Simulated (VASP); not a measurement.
# ZnS in VASP: single point with r2SCAN

Aim: the single point of ZnS with r2SCAN.

Everything below comes from runs of VASP 6.6.1. Logs are shortened: lines on timing, memory, paths and dates and some standing lists are left out, and cuts for length are marked.

## Step 1: The cell of the first run

The typed cell holds 8 atoms: a = 3.811 Å, b = 3.811 Å, c = 12.661 Å, α = 81.34°, β = 81.34°, γ = 60.00°.

## Step 2: Single point, r2SCAN (the part above a cut slid along it)

The input, POSCAR:

```
ZnS
1.0
   -3.8109987816      0.0000000000      0.0000000000
   -1.9054993908     -3.3004217586      0.0000000000
   -1.9053088408     -1.1000305722     12.4680000000
Zn S
4 4
Direct
    0.1154384583      0.1154384583      0.6537500000
    0.2820884583      0.2820884583      0.1537500000
    0.3654467917      0.3654467917      0.9037500000
    0.5320967917      0.5320967917      0.4037500000
    0.0512782083      0.0512782083      0.8462500000
    0.2179282083      0.2179282083      0.3462500000
    0.6345865417      0.6345865417      0.0962500000
    0.4679365417      0.4679365417      0.5962500000
```

The input, INCAR.step1:

```
ALGO = Normal
EDIFF = 1E-4
ENCUT = 520
GGA = PE
ISMEAR = 0
LASPH = T
LCHARG = F
LREAL = F
LWAVE = T
NBANDS = 46
NELM = 100
PREC = Accurate
SIGMA = 0.05
```

The input, INCAR.step2:

```
ALGO = Normal
EDIFF = 1E-6
ENCUT = 520
ISIF = 2
ISMEAR = 0
ISTART = 1
LASPH = T
LCHARG = F
LMIXTAU = T
LREAL = F
LWAVE = F
METAGGA = R2SCAN
NBANDS = 46
NELM = 100
PREC = Accurate
SIGMA = 0.05
```

The input, KPOINTS:

```
k-points
0
Gamma
  7 7 2
```

Potentials or basis: VASP PAW PBE potentials, release 64 (Zn, S).

The run is started by

```console
cat potpaw_PBE.64/Zn/POTCAR potpaw_PBE.64/S/POTCAR > POTCAR
cp INCAR.step1 INCAR
mpirun -np 1 vasp_std > vasp.out
cp INCAR.step2 INCAR
mpirun -np 1 vasp_std > vasp.out
```

OUTCAR:

```text
EDIFF = 1E-6
   ENCUT = 520
   ISIF = 2
   ISMEAR = 0
   ISTART = 1
   LASPH = T
   LREAL = F
   METAGGA = R2SCAN
   NELM = 100
   PREC = Accurate

 ion  position               nearest neighbor table
   1  0.115  0.115  0.654-   8 2.31   8 2.31   8 2.31   5 2.40
   2  0.282  0.282  0.154-   7 2.31   7 2.31   7 2.31   6 2.40
   3  0.365  0.365  0.904-   5 2.31   5 2.31   5 2.31
   4  0.532  0.532  0.404-   6 2.31   6 2.31   6 2.31   8 2.40
   5  0.051  0.051  0.846-   3 2.31   3 2.31   3 2.31   1 2.40
   6  0.218  0.218  0.346-   4 2.31   4 2.31   4 2.31   2 2.40
   7  0.635  0.635  0.096-   2 2.31   2 2.31   2 2.31
   8  0.468  0.468  0.596-   1 2.31   1 2.31   1 2.31   4 2.40

  LATTYP: Found a base centered monoclinic cell.
 ALAT       =     6.6008435173
 B/A-ratio  =     0.5773502692
 C/A-ratio  =     1.9180305880
 COS(beta)  =    -0.1737719941

  Lattice vectors:

 A1 = (   3.8109987816,   0.0000000000,   0.0000000000)
 A2 = (   1.9054993908,   3.3004217586,   0.0000000000)
 A3 = (  -1.9053088408,  -1.1000305722,  12.4680000000)

Analysis of symmetry for initial positions (statically):
=====================================================================
 Subroutine PRICEL returns:
 Original cell was already a primitive cell.

 Routine SETGRP: Setting up the symmetry group for a
 base centered monoclinic supercell.

 Subroutine GETGRP returns: Found  2 space group operations
 (whereof  2 operations were pure point group operations)
 out of a pool of  4 trial point group operations.

The static configuration has the point symmetry C_1h.

Analysis of symmetry for dynamics (positions and initial velocities):
=====================================================================
 Subroutine PRICEL returns:
 Original cell was already a primitive cell.

 Routine SETGRP: Setting up the symmetry group for a
 base centered monoclinic supercell.

 Subroutine GETGRP returns: Found  2 space group operations
 (whereof  2 operations were pure point group operations)
 out of a pool of  4 trial point group operations.

The dynamic configuration has the point symmetry C_1h.

 Subroutine INISYM returns: Found  2 space group operations
 (whereof  2 operations are pure point group operations),
 and found     1 'primitive' translations

----------------------------------------------------------------------------------------

                                     Primitive cell

  volume of cell :     156.8213

  direct lattice vectors                    reciprocal lattice vectors
    -3.810998782  0.000000000  0.000000000    -0.262398405  0.151495789 -0.026732435
    -1.905499391 -3.300421759  0.000000000     0.000000000 -0.302991579 -0.026732435
    -1.905308841 -1.100030572 12.468000000     0.000000000  0.000000000  0.080205326

  length of vectors
     3.810998782  3.810998782 12.660619773     0.304168572  0.304168572  0.080205326

  position of ions in fractional coordinates (direct lattice)
     0.115438458  0.115438458  0.653750000
     0.282088458  0.282088458  0.153750000
     0.365446792  0.365446792  0.903750000
     0.532096792  0.532096792  0.403750000
     0.051278208  0.051278208  0.846250000
     0.217928208  0.217928208  0.346250000
     0.634586542  0.634586542  0.096250000
     0.467936542  0.467936542  0.596250000

  ion indices of the primitive-cell ions
   primitive index   ion index
                 1           1
                 2           2
                 3           3
                 4           4
                 5           5
                 6           6
                 7           7
                 8           8

----------------------------------------------------------------------------------------

 KPOINTS: k-points

Automatic generation of k-mesh.
 Grid dimensions read from file:
 generate k-points for:    7    7    2
[... 19 lines left out ...]
|           W WW W  AAAAAA  RRRRR   N  N N  II  N  N N  G  GGG   !            |
|           WW  WW  A    A  R   R   N   NN  II  N   NN  G    G                |
|           W    W  A    A  R    R  N    N  II  N    N   GGGG   !!!           |
|                                                                             |
|     Your reciprocal lattice and k-lattice belong to different lattice       |
|     classes:                                                                |
|                                                                             |
|        The reciprocal lattice is rhombohedral (trigonal),                   |
|        whereas your k-lattice is base-centered monoclinic.                  |
|                                                                             |
|     Results are often still useful ...                                      |
|                                                                             |
 -----------------------------------------------------------------------------

 WARNING: IBZKPT: internal override: KBLOWUP is changed to .FALSE.
      ... skipping the blow-up phase ...

 Subroutine IBZKPT returns following result:
 ===========================================

 Found     32 irreducible k-points:

 Following reciprocal coordinates:
            Coordinates               Weight
  0.000000  0.000000  0.000000      1.000000
  0.142857  0.000000 -0.000000      4.000000
  0.285714 -0.000000 -0.000000      4.000000
  0.428571  0.000000 -0.000000      4.000000
  0.142857  0.142857  0.000000      2.000000
  0.285714  0.142857 -0.000000      4.000000
[... 16 lines left out ...]
  0.428571  0.142857  0.500000      4.000000
 -0.428571  0.142857  0.500000      4.000000
 [... further k-points ...]
   k-points           NKPTS =     32   k-points in BZ     NKDIM =     32   number of bands    NBANDS=     46
   number of dos      NEDOS =    301   number of ions     NIONS =      8
   total plane-waves  NPLWV =  75264
   dimension x,y,z NGX =    28 NGY =   28 NGZ =   96
   dimension x,y,z NGXF=    56 NGYF=   56 NGZF=  192
   ions per type =               4   4
   NGX,Y,Z   is equivalent  to a cutoff of  12.21, 12.21, 12.61 a.u.
   NGXF,Y,Z  is equivalent  to a cutoff of  24.43, 24.43, 25.21 a.u.
 SYSTEM =  unknown system
   PREC   = accura    normal or accurate (medium, high low for compatibility)
   ISTART =      1    job   : 0-new  1-cont  2-samecut
   ICHARG =      0    charge: 1-file 2-atom 10-const
   ISPIN  =      1    spin polarized calculation?
   LNONCOLLINEAR =      F non collinear calculations
   LSORBIT =      F    spin-orbit coupling
   LASPH  =      T    aspherical Exc in radial PAW
   ENCUT  =  520.0 eV  38.22 Ry    6.18 a.u.   7.09  7.09 23.54*2*pi/ulx,y,z
   NELM   =    100;   NELMIN=  2; NELMDL=  0     # of ELM steps
   EDIFF  = 0.1E-05   stopping-criterion for ELM
   LREAL  =      F    real-space projection
   EDIFFG = 0.1E-04   stopping-criterion for IOM
   NSW    =      0    number of steps for IOM
   IBRION =     -1    ionic relax: 0-MD 1-quasi-New 2-CG
   NFREE  =      0    steps in history (QN), initial steepest desc. (CG)
   ISIF   =      2    stress and relaxation
   ISYM   =      2    0-nonsym 1-usesym 2-fastsym
   POTIM  = 0.5000    time-step for ionic-motion
   TEBEG  =    0.0;   TEEND  =   0.0 temperature during run
   PSTRESS=    0.0 pullay stress
   NELECT =      72.0000    total number of electrons
   NUPDOWN=      -1.0000    fix difference up-down
   EMIN   =  10.00;   EMAX   =-10.00  energy-range for DOS
   EFERMI =   0.00;   METHOD = LEGACY
   ISMEAR =     0;   SIGMA  =   0.05  broadening in eV -4-tet -1-fermi 0-gaus
   EFERMI_NEDOS =   21; number of points for ismear=-14 and -15
   IALGO  =     38    algorithm
   IMIX   =      4    mixing-type and parameters
     AMIX     =   0.40;   BMIX     =  1.00
     AMIX_MAG =   1.60;   BMIX_MAG =  1.00
  volume/ion in A,a.u.               =      19.60       132.29
  Fermi-wavevector in a.u.,A,eV,Ry     =   1.262944  2.386617 21.701656  1.595027
  Thomas-Fermi vector in A             =   2.396326
   LORBIT       =      0    0 simple, 1 ext, 2 COOP (PROOUT), +10 PAW based schemes
   METAGGA = R2SCAN    functional components
   LHFCALC =     F    Hartree Fock is set to
   AEXX    =    0.0000 exact exchange contribution
   IVDW    =     0    specifies the selected vdW correction
   LEPSILON=     F    determine dielectric tensor
   LRPA    =     F    only Hartree local field effects (RPA)
 non-spin polarized calculation
 Gauss-broadening in eV      SIGMA  =   0.05
  energy-cutoff  :      520.00
  volume of cell :      156.82
 maximum number of plane-waves:      4248
   NGX = 15   NGY = 15   NGZ = 47

 number of electron      72.0000008 magnetization

 Free energy of the ion-electron system (eV)
  ---------------------------------------------------
  ext. energy  EPLUGINS =         0.00000000
  ---------------------------------------------------
  free energy    TOTEN  =       -74.70016757 eV

  energy without entropy =      -74.70016757  energy(sigma->0) =      -74.70016757

 E-fermi :   2.3016     XC(G=0): -10.3335

 val. band max:        2.0248818608   @ k =   0.0000   0.0000   0.5000
 cond. band min:       4.2510424401   @ k =   0.0000   0.0000   0.0000
 fundamental gap:      2.2261605793
 Fermi energy:         2.3016220866

 k-point     1 :       0.0000    0.0000    0.0000
  band No.  band energies     occupation
      1     -11.9716      2.00000
      2     -11.5009      2.00000
      3     -11.1845      2.00000
      4     -10.6192      2.00000
      5      -5.1068      2.00000
      6      -5.1067      2.00000
[... 1165 lines left out ...]
     45       9.3754      0.00000
     46      10.1930      0.00000

 [... further k-points ...]

------------------------ aborting loop because EDIFF is reached ----------------------------------------

  FORCE on cell =-STRESS in cart. coord.  units (eV):
  Direction    XX          YY          ZZ          XY          YZ          ZX
  --------------------------------------------------------------------------------------
  -------------------------------------------------------------------------------------
  Total       -0.3717523     -0.3749856     -0.6067545      0.0028001      0.0020592      0.0035675
  in kB       -3.7980371     -3.8310707     -6.1989563      0.0286079      0.0210381      0.0364473
  external PRESSURE =      -4.6093547 kB  Pullay stress =       0.0000000 kB

 VOLUME and BASIS-vectors are now :
 -----------------------------------------------------------------------------
  energy-cutoff  :      520.00
  volume of cell :      156.82
      direct lattice vectors                 reciprocal lattice vectors
    -3.810998782  0.000000000  0.000000000    -0.262398405  0.151495789 -0.026732435
    -1.905499391 -3.300421759  0.000000000     0.000000000 -0.302991579 -0.026732435
    -1.905308841 -1.100030572 12.468000000     0.000000000  0.000000000  0.080205326

 POSITION                                       TOTAL-FORCE (eV/Angst)
 -----------------------------------------------------------------------------------
     -1.90550     -1.10014      8.15096        -0.006884     -0.003974      0.120938
     -1.90550     -1.10014      1.91696        -0.002521     -0.001456      0.383637
     -3.81100     -2.20028     11.26796         0.012971      0.007489      0.039308
     -3.81100     -2.20028      5.03396        -0.001807     -0.001043      0.104564
     -1.90550     -1.10014     10.55104        -0.000398     -0.000230      0.107396
     -1.90550     -1.10014      4.31704        -0.000791     -0.000456     -0.085581
     -3.81100     -2.20028      1.20004        -0.000283     -0.000163     -0.547197
     -3.81100     -2.20028      7.43404        -0.000288     -0.000166     -0.123065
 -----------------------------------------------------------------------------------
    total drift:                                0.002563      0.001480      0.023960

  FREE ENERGIE OF THE ION-ELECTRON SYSTEM (eV)
  ---------------------------------------------------
  free  energy   TOTEN  =       -74.7001675726 eV

  energy  without entropy=      -74.7001675726  energy(sigma->0) =      -74.70016757
```

Wall time 14 min (1 thread of Intel Xeon 8259CL, shared host); peak memory 0.4 GiB.

What came out:

```
Free energy            : -74.7002 eV
Pressure               : -0.5 GPa
Largest force          : 0.547 eV/Å
Band gap on the k mesh : 2.23 eV
```

Forces in eV/Å, atoms in the order of the input:
```
Zn  -0.007 -0.004  0.121
Zn  -0.003 -0.001  0.384
Zn   0.013  0.007  0.039
Zn  -0.002 -0.001  0.105
S    0.000  0.000  0.107
S   -0.001  0.000 -0.086
S    0.000  0.000 -0.547
S    0.000  0.000 -0.123
```

Stress tensor (GPa, compression positive):
```
-0.38  0.00  0.00
 0.00 -0.38  0.00
 0.00  0.00 -0.62
```

Caveat: the cell differs from its parent crystal (the part above a cut slid along it); the PAW data sets were made with another functional, which shifts forces and pressure a little.
